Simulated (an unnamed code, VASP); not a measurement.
## Two plane-wave programs on MoSeS

INCAR

```
SYSTEM = MoSeS
PREC     = Accurate       ! precision mode
ENCUT    = 400            ! plane-wave cutoff, eV
EDIFF    = 1E-6           ! SCF threshold, eV
ISMEAR   = 0              ! smearing method
SIGMA    = 0.04           ! smearing width, eV
LREAL    = .FALSE.        ! projectors in reciprocal space
LASPH    = .TRUE.         ! aspherical terms in the spheres
NELM     = 120            ! most SCF steps
ALGO     = Normal         ! electronic algorithm
ISIF     = 2              ! what is computed and relaxed
LWAVE    = .FALSE.        ! write WAVECAR
LCHARG   = .TRUE.         ! write CHGCAR
LDIPOL   = .TRUE.       
IDIPOL   = 3            
DIPOL    = 0.5 0.5 0.618
GGA      = PS             ! functional
IVDW     = 12             ! dispersion correction
LELF     = .TRUE.         ! ELF
LVHAR    = .TRUE.       
LVACPOTAV= .TRUE.       
NBANDS   = 20             ! bands
GGA_COMPAT= .FALSE.      
NELMDL   = -8
```

Contents of KPOINTS:

```
Automatic mesh
0
G
  12 12 1
  0 0 0
```

POSCAR

```
MoSeS
1.0
    3.1462502087      0.0000000000      0.0000000000
   -1.5731251043      2.7247326074      0.0000000000
    0.0000000000      0.0000000000     24.5200000000
S Mo Se
1 1 1
Direct
    0.0000000000      0.0000000000      0.5524514137
    0.3333333333      0.6666666667      0.6150512650
    0.0000000000      0.0000000000      0.6850293246
```

Input for the unnamed code:

```yaml
crystal:
  lattice:
    - [3.1462502087, 0.0, 0.0]
    - [-1.5731251043, 2.7247326074, 0.0]
    - [0.0, 0.0, 24.52]
  atoms:
    - { symbol: S, position: [0.0, 0.0, 0.5524514137] }
    - { symbol: Mo, position: [0.3333333333, 0.6666666667, 0.615051265] }
    - { symbol: Se, position: [0.0, 0.0, 0.6850293246] }
basis:
  ecutwfc: 420
kpoints:
  mp_grid: { grid: [12, 12, 1] }
hamiltonian:
  xc: pbesol
  dispersion: d3bj
  pseudopotentials: { kind: paw, paw: { folder: soft_1 } }
scf:
  occupations: { method: gaussian, width: 0.04 }
  n_extra_bands: 7
  max_iter: 160
output:
  forces: true
  eigenvalues: true
  write_density: true
  write_potential: true
  elf: true
  volumetric_format: npy
efield:
  axis: 3
  dipole_correction: true
```

Alike in both runs: task single point; functional PBEsol; dispersion D3(BJ); k mesh 12 × 12 × 1; occupations gaussian, width 0.04 eV; no spin polarisation.

```csv
,VASP,unnamed code
version,VASP 6.6.1,unnamed code
potentials or method,"VASP PAW PBE potentials, release 64 (S, Mo_sv, Se), cutoff 400 eV","scalar-relativistic, plane waves, PAW"
valence electrons in the cell,26,36
```

The unnamed code gave:

| Quantity | Value |
| --- | --- |
| gap on the k mesh at the Fermi level (eV) | 1.68 |
| least direct gap on the mesh (eV) | 1.91 |
| rms of the force components (eV/Å) | 0.054 |

**Question.** What did VASP give for the same quantities?

**Answer.** gap on the k mesh at the Fermi level (eV): 1.68; least direct gap on the mesh (eV): 1.91; rms of the force components (eV/Å): 0.050.

VASP's potentials were made for PBE, not for PBEsol, and the unnamed code warns of the same on its side. Atom by atom the forces differ by 0.024 eV/Å (rms over components). VASP's potentials hold 26 valence electrons a cell and the unnamed code's 36, so a difference there can come from the potentials and not from the codes.

Cost of the runs:

|  | unnamed code | VASP |
| --- | --- | --- |
| wall time | 5 s | not given |
| run on | 2 threads | 1 core |
| processor | Intel Xeon 6975P-C (Granite Rapids) | Intel Xeon Platinum 8375C (Ice Lake) |
| launch command | `dft run input.yaml --threads 2 --pin off --max-ram 5120MiB --backend cpu --events-out ev --progress --plain --runs-dir out` | `mpirun -np 1 vasp_std > vasp.out` |

Each time is that of a single run on a shared host, so it is rough. A time includes anything else that the run computed. The unnamed code was a development build.
